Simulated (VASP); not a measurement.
# Zn4Se3 in VASP: relaxation of the atoms with r2SCAN

Aim: the relaxation of the atoms of Zn4Se3 with r2SCAN.

Program: VASP 6.6.1. These are calculated values, not measurements. Logs are shortened: lines on timing, memory, paths and dates and some standing lists are left out, and cuts for length are marked.

## Step 1: The cell of the first run

The cell holds a slab with vacuum, 7 atoms: a = 4.006 Å, b = 4.006 Å, c = 23.499 Å, α = 90.00°, β = 90.00°, γ = 90.00°.

## Step 2: Relaxation of the atoms, r2SCAN

Input file POSCAR:

```
Zn4Se3
1.0
    4.0063895695      0.0000000000      0.0000000000
    0.0000000000      4.0063895695      0.0000000000
    0.0000000000      0.0000000000     23.4988356981
Zn Se
4 3
Direct
    0.5000000000      0.5000000000      0.3191647491
    0.0000000000      0.0000000000      0.4397215830
    0.5000000000      0.5000000000      0.5602784170
    0.0000000000      0.0000000000      0.6808352509
    0.5000000000      0.0000000000      0.3794431661
    0.0000000000      0.5000000000      0.5000000000
    0.5000000000      0.0000000000      0.6205568339
```

Input file INCAR.step1:

```
ALGO = Normal
DIPOL = 0.5 0.5 0.500
EDIFF = 1E-5
EDIFFG = -0.01
ENCUT = 500
GGA = PE
GGA_COMPAT = F
IBRION = 2
IDIPOL = 3
ISMEAR = 0
KPAR = 4
LASPH = T
LCHARG = F
LDIPOL = T
LREAL = F
LWAVE = T
NELM = 120
NELMDL = -8
NELMIN = 4
NSW = 100
PREC = Accurate
SIGMA = 0.05
```

Input file INCAR.step2:

```
ALGO = Normal
DIPOL = 0.5 0.5 0.500
EDIFF = 1E-7
EDIFFG = -0.02
ENCUT = 500
GGA_COMPAT = F
IBRION = 2
IDIPOL = 3
ISIF = 2
ISMEAR = 0
ISTART = 1
KPAR = 4
LASPH = T
LCHARG = F
LDIPOL = T
LMIXTAU = T
LREAL = F
LWAVE = F
METAGGA = R2SCAN
NELM = 120
NELMIN = 4
NSW = 80
PREC = Accurate
SIGMA = 0.05
```

Input file KPOINTS:

```
k-points
0
Gamma
  7 7 1
```

Potentials or basis: VASP PAW PBE potentials, release 64 (Zn, Se).

Started as:

```console
$ cat potpaw_PBE.64/Zn/POTCAR potpaw_PBE.64/Se/POTCAR > POTCAR
$ cp INCAR.step1 INCAR
$ mpirun -np 4 vasp_std > vasp.out
$ cp INCAR.step2 INCAR
$ mpirun -np 4 vasp_std > vasp.out
```

OUTCAR:

```text
EDIFF = 1E-7
   EDIFFG = -0.02
   ENCUT = 500
   IBRION = 2
   ISIF = 2
   ISMEAR = 0
   ISTART = 1
   LASPH = T
   LREAL = F
   METAGGA = R2SCAN
   NELM = 120
   NELMIN = 4
   NSW = 80
   PREC = Accurate

 ion  position               nearest neighbor table
   1  0.500  0.500  0.319-   5 2.45   5 2.45
   2  0.000  0.000  0.440-   5 2.45   5 2.45   6 2.45   6 2.45
   3  0.500  0.500  0.560-   7 2.45   7 2.45   6 2.45   6 2.45
   4  0.000  0.000  0.681-   7 2.45   7 2.45
   5  0.500  0.000  0.379-   2 2.45   2 2.45   1 2.45   1 2.45
   6  0.000  0.500  0.500-   2 2.45   3 2.45   2 2.45   3 2.45
   7  0.500  0.000  0.621-   3 2.45   3 2.45   4 2.45   4 2.45

  LATTYP: Found a simple tetragonal cell.
 ALAT       =     4.0063895695
 C/A-ratio  =     5.8653396757

  Lattice vectors:

 A1 = (   4.0063895695,   0.0000000000,   0.0000000000)
 A2 = (   0.0000000000,   4.0063895695,   0.0000000000)
 A3 = (   0.0000000000,   0.0000000000,  23.4988356981)

Analysis of symmetry for initial positions (statically):
=====================================================================
 Subroutine PRICEL returns:
 Original cell was already a primitive cell.

 Routine SETGRP: Setting up the symmetry group for a
 simple tetragonal supercell.

 Subroutine GETGRP returns: Found  8 space group operations
 (whereof  4 operations were pure point group operations)
 out of a pool of 16 trial point group operations.

The static configuration has the point symmetry C_2v.
 The point group associated with its full space group is D_2d.

Analysis of symmetry for dynamics (positions and initial velocities):
=====================================================================
 Subroutine PRICEL returns:
 Original cell was already a primitive cell.

 Routine SETGRP: Setting up the symmetry group for a
 simple tetragonal supercell.

 Subroutine GETGRP returns: Found  8 space group operations
 (whereof  4 operations were pure point group operations)
 out of a pool of 16 trial point group operations.

The dynamic configuration has the point symmetry C_2v.
 The point group associated with its full space group is D_2d.

 Subroutine INISYM returns: Found  8 space group operations
 (whereof  4 operations are pure point group operations),
 and found     1 'primitive' translations

----------------------------------------------------------------------------------------

                                     Primitive cell

  volume of cell :     377.1835

  direct lattice vectors                    reciprocal lattice vectors
     4.006389569  0.000000000  0.000000000     0.249601289  0.000000000  0.000000000
     0.000000000  4.006389569  0.000000000     0.000000000  0.249601289  0.000000000
     0.000000000  0.000000000 23.498835698     0.000000000  0.000000000  0.042555300

  length of vectors
     4.006389569  4.006389569 23.498835698     0.249601289  0.249601289  0.042555300

  position of ions in fractional coordinates (direct lattice)
     0.500000000  0.500000000  0.319164749
     0.000000000  0.000000000  0.439721583
     0.500000000  0.500000000  0.560278417
     0.000000000  0.000000000  0.680835251
     0.500000000  0.000000000  0.379443166
     0.000000000  0.500000000  0.500000000
     0.500000000  0.000000000  0.620556834

  ion indices of the primitive-cell ions
   primitive index   ion index
                 1           1
                 2           2
                 3           3
                 4           4
                 5           5
                 6           6
                 7           7

----------------------------------------------------------------------------------------

 KPOINTS: k-points

Automatic generation of k-mesh.
 Grid dimensions read from file:
 generate k-points for:    7    7    1

 Generating k-lattice:

  Cartesian coordinates                     Fractional coordinates (reciprocal lattice)
     0.035657327  0.000000000  0.000000000     0.142857143  0.000000000  0.000000000
     0.000000000  0.035657327  0.000000000     0.000000000  0.142857143  0.000000000
     0.000000000  0.000000000  0.042555300     0.000000000  0.000000000  1.000000000

  Length of vectors
     0.035657327  0.035657327  0.042555300

  Shift w.r.t. Gamma in fractional coordinates (k-lattice)
     0.000000000  0.000000000  0.000000000

 Subroutine IBZKPT returns following result:
 ===========================================

 Found     10 irreducible k-points:

 Following reciprocal coordinates:
            Coordinates               Weight
  0.000000  0.000000  0.000000      1.000000
  0.142857  0.000000  0.000000      4.000000
  0.285714  0.000000  0.000000      4.000000
  0.428571  0.000000  0.000000      4.000000
  0.142857  0.142857  0.000000      4.000000
  0.285714  0.142857  0.000000      8.000000
  0.428571  0.142857  0.000000      8.000000
  0.285714  0.285714  0.000000      4.000000
  0.428571  0.285714  0.000000      8.000000
  0.428571  0.428571  0.000000      4.000000
   k-points           NKPTS =     10   k-points in BZ     NKDIM =     10   number of bands    NBANDS=     39
   number of dos      NEDOS =    301   number of ions     NIONS =      7
   total plane-waves  NPLWV = 162000
   dimension x,y,z NGX =    30 NGY =   30 NGZ =  180
   dimension x,y,z NGXF=    60 NGYF=   60 NGZF=  360
   ions per type =               4   3
   NGX,Y,Z   is equivalent  to a cutoff of  12.45, 12.45, 12.73 a.u.
   NGXF,Y,Z  is equivalent  to a cutoff of  24.90, 24.90, 25.47 a.u.
 SYSTEM =  unknown system
   PREC   = accura    normal or accurate (medium, high low for compatibility)
   ISTART =      1    job   : 0-new  1-cont  2-samecut
   ICHARG =      0    charge: 1-file 2-atom 10-const
   ISPIN  =      1    spin polarized calculation?
   LNONCOLLINEAR =      F non collinear calculations
   LSORBIT =      F    spin-orbit coupling
   LASPH  =      T    aspherical Exc in radial PAW
   ENCUT  =  500.0 eV  36.75 Ry    6.06 a.u.   7.30  7.30 42.84*2*pi/ulx,y,z
   NELM   =    120;   NELMIN=  4; NELMDL=  0     # of ELM steps
   EDIFF  = 0.1E-06   stopping-criterion for ELM
   LREAL  =      F    real-space projection
   EDIFFG = -.2E-01   stopping-criterion for IOM
   NSW    =     80    number of steps for IOM
   IBRION =      2    ionic relax: 0-MD 1-quasi-New 2-CG
   NFREE  =      1    steps in history (QN), initial steepest desc. (CG)
   ISIF   =      2    stress and relaxation
   ISYM   =      2    0-nonsym 1-usesym 2-fastsym
   POTIM  = 0.5000    time-step for ionic-motion
   TEBEG  =    0.0;   TEEND  =   0.0 temperature during run
   PSTRESS=    0.0 pullay stress
   NELECT =      66.0000    total number of electrons
   NUPDOWN=      -1.0000    fix difference up-down
   EMIN   =  10.00;   EMAX   =-10.00  energy-range for DOS
   EFERMI =   0.00;   METHOD = LEGACY
   ISMEAR =     0;   SIGMA  =   0.05  broadening in eV -4-tet -1-fermi 0-gaus
   EFERMI_NEDOS =   21; number of points for ismear=-14 and -15
   IALGO  =     38    algorithm
   IMIX   =      4    mixing-type and parameters
     AMIX     =   0.40;   BMIX     =  1.00
     AMIX_MAG =   1.60;   BMIX_MAG =  1.00
  volume/ion in A,a.u.               =      53.88       363.62
  Fermi-wavevector in a.u.,A,eV,Ry     =   0.915669  1.730364 11.407804  0.838450
  Thomas-Fermi vector in A             =   2.040437
   LORBIT       =      0    0 simple, 1 ext, 2 COOP (PROOUT), +10 PAW based schemes
   METAGGA = R2SCAN    functional components
   LHFCALC =     F    Hartree Fock is set to
   AEXX    =    0.0000 exact exchange contribution
   IVDW    =     0    specifies the selected vdW correction
   LEPSILON=     F    determine dielectric tensor
   LRPA    =     F    only Hartree local field effects (RPA)
 conjugate gradient relaxation of ions
 non-spin polarized calculation
 Gauss-broadening in eV      SIGMA  =   0.05
  energy-cutoff  :      500.00
  volume of cell :      377.18
 maximum number of plane-waves:      9615
 NGX is ok and might be reduce to    30

--------------------------------------- Ionic step        1  -------------------------------------------

 number of electron      66.0000094 magnetization

 Free energy of the ion-electron system (eV)
  ---------------------------------------------------
  ext. energy  EPLUGINS =         0.00000000
  ---------------------------------------------------
  free energy    TOTEN  =       -79.87677627 eV

  energy without entropy =      -79.86992834  energy(sigma->0) =      -79.87335231

------------------------ aborting loop because EDIFF is reached ----------------------------------------

  FORCE on cell =-STRESS in cart. coord.  units (eV):
  Direction    XX          YY          ZZ          XY          YZ          ZX
  --------------------------------------------------------------------------------------
  -------------------------------------------------------------------------------------
  Total        0.3091851      0.3091851      1.4465831      0.0000000      0.0000000      0.0000000
  in kB        1.3133376      1.3133376      6.1447085      0.0000000      0.0000000      0.0000000
  external PRESSURE =       2.9237946 kB  Pullay stress =       0.0000000 kB
[... 151 lines left out ...]
--------------------------------------- Ionic step        5  -------------------------------------------

 number of electron      66.0000097 magnetization

------------------------ aborting loop because EDIFF is reached ----------------------------------------

 vacuum level on the upper side and lower side of the slab       (xc-potential included)         0.002         0.002

  FORCE on cell =-STRESS in cart. coord.  units (eV):
  Direction    XX          YY          ZZ          XY          YZ          ZX
  --------------------------------------------------------------------------------------
  -------------------------------------------------------------------------------------
  Total       -0.3639039     -0.3639039      0.4746916      0.0000000      0.0000000      0.0000000
  in kB       -1.5457689     -1.5457689      2.0163665      0.0000000      0.0000000      0.0000000
  external PRESSURE =      -0.3583904 kB  Pullay stress =       0.0000000 kB

 VOLUME and BASIS-vectors are now :
 -----------------------------------------------------------------------------
  energy-cutoff  :      500.00
  volume of cell :      377.18
      direct lattice vectors                 reciprocal lattice vectors
     4.006389569  0.000000000  0.000000000     0.249601289  0.000000000  0.000000000
     0.000000000  4.006389569  0.000000000     0.000000000  0.249601289  0.000000000
     0.000000000  0.000000000 23.498835698     0.000000000  0.000000000  0.042555300
[... 136 lines left out ...]
  FREE ENERGIE OF THE ION-ELECTRON SYSTEM (eV)
  ---------------------------------------------------
  free  energy   TOTEN  =       -79.8956572492 eV

  energy  without entropy=      -79.8895914513  energy(sigma->0) =      -79.89262435

 dipolmoment           0.000000      0.000000     -0.000000 electrons x Angstroem

--------------------------------------- Ionic step        9  -------------------------------------------

 number of electron      66.0000095 magnetization

 dipolmoment           0.000000      0.000000      0.000000 electrons x Angstroem

 Free energy of the ion-electron system (eV)
  ---------------------------------------------------
  ext. energy  EPLUGINS =         0.00000000
  ---------------------------------------------------
  free energy    TOTEN  =       -79.89590356 eV

  energy without entropy =      -79.88978623  energy(sigma->0) =      -79.89284489

 E-fermi :  -1.4489     XC(G=0):  -4.9128

 val. band max:       -1.5322114116   @ k =   0.2857   0.0000   0.0000
 cond. band min:      -1.4296610802   @ k =   0.2857   0.1429   0.0000
 fundamental gap:      0.1025503313
 Fermi energy:        -1.4488984159

 k-point     1 :       0.0000    0.0000    0.0000
  band No.  band energies     occupation
      1     -16.4489      2.00000
      2     -16.1028      2.00000
      3     -15.7156      2.00000
      4      -9.6224      2.00000
      5      -9.5787      2.00000
      6      -9.5787      2.00000
[... 409 lines left out ...]
     38       1.7188      0.00000
     39       1.7913      0.00000

------------------------ aborting loop because EDIFF is reached ----------------------------------------

 vacuum level on the upper side and lower side of the slab       (xc-potential included)        -0.003        -0.003

  FORCE on cell =-STRESS in cart. coord.  units (eV):
  Direction    XX          YY          ZZ          XY          YZ          ZX
  --------------------------------------------------------------------------------------
  -------------------------------------------------------------------------------------
  Total       -0.7109759     -0.7109759     -0.1884659      0.0000000      0.0000000      0.0000000
  in kB       -3.0200406     -3.0200406     -0.8005543      0.0000000      0.0000000      0.0000000
  external PRESSURE =      -2.2802118 kB  Pullay stress =       0.0000000 kB

 VOLUME and BASIS-vectors are now :
 -----------------------------------------------------------------------------
  energy-cutoff  :      500.00
  volume of cell :      377.18
      direct lattice vectors                 reciprocal lattice vectors
     4.006389569  0.000000000  0.000000000     0.249601289  0.000000000  0.000000000
     0.000000000  4.006389569  0.000000000     0.000000000  0.249601289  0.000000000
     0.000000000  0.000000000 23.498835698     0.000000000  0.000000000  0.042555300
[... 13 lines left out ...]
  FREE ENERGIE OF THE ION-ELECTRON SYSTEM (eV)
  ---------------------------------------------------
  free  energy   TOTEN  =       -79.8959035561 eV

  energy  without entropy=      -79.8897862302  energy(sigma->0) =      -79.89284489

 reached required accuracy - stopping structural energy minimisation

 vacuum level on the upper side and lower side of the slab         3.052         3.052
```

It took 24 min on 4 MPI ranks of Intel Xeon 6975P-C (Granite Rapids), shared host; peak memory 0.59 GiB.

Results:

```
Free energy                  : -79.8959 eV
Energy gained by relaxing    : 2.7 meV/atom
Ionic steps                  : 9
Largest force after relaxing : 0.013 eV/Å
Band gap on the k mesh       : zero (bands 33 and 34 overlap by 0.75 eV)
```

Forces in eV/Å, atoms in the order of the input:
```
Zn   0.000  0.000 -0.013
Zn   0.000  0.000  0.013
Zn   0.000  0.000 -0.013
Zn   0.000  0.000  0.013
Se   0.000  0.000  0.008
Se   0.000  0.000  0.000
Se   0.000  0.000 -0.008
```

Step by step:
| step | energy change (eV) | largest force (eV/Å) | pressure (GPa) |
| --- | --- | --- | --- |
| 1 | 0.0000 | 0.2217 | 0.29 |
| 2 | -0.0053 | 0.1754 | 0.24 |
| 3 | -0.0117 | 0.0800 | 0.11 |
| 4 | -0.0135 | 0.0731 | 0.08 |
| 5 | -0.0168 | 0.0533 | -0.04 |
| 6 | -0.0188 | 0.0317 | -0.26 |
| 7 | -0.0189 | 0.0301 | -0.23 |
| 8 | -0.0189 | 0.0288 | -0.25 |
| 9 | -0.0191 | 0.0133 | -0.23 |

Final structure:
```
Zn Se
1.0
     4.00639    0.00000    0.00000
     0.00000    4.00639    0.00000
     0.00000    0.00000   23.49884
Zn Se
4 3
Direct
  0.50000 0.50000 0.31479
  0.00000 0.00000 0.43912
  0.50000 0.50000 0.56088
  0.00000 0.00000 0.68521
  0.50000 0.00000 0.37726
  0.00000 0.50000 0.50000
  0.50000 0.00000 0.62274
```

Caveat: the PAW data sets were made with another functional, which shifts forces and pressure a little.

The gap in the log of VASP goes by the Fermi energy; the results here count the filled bands.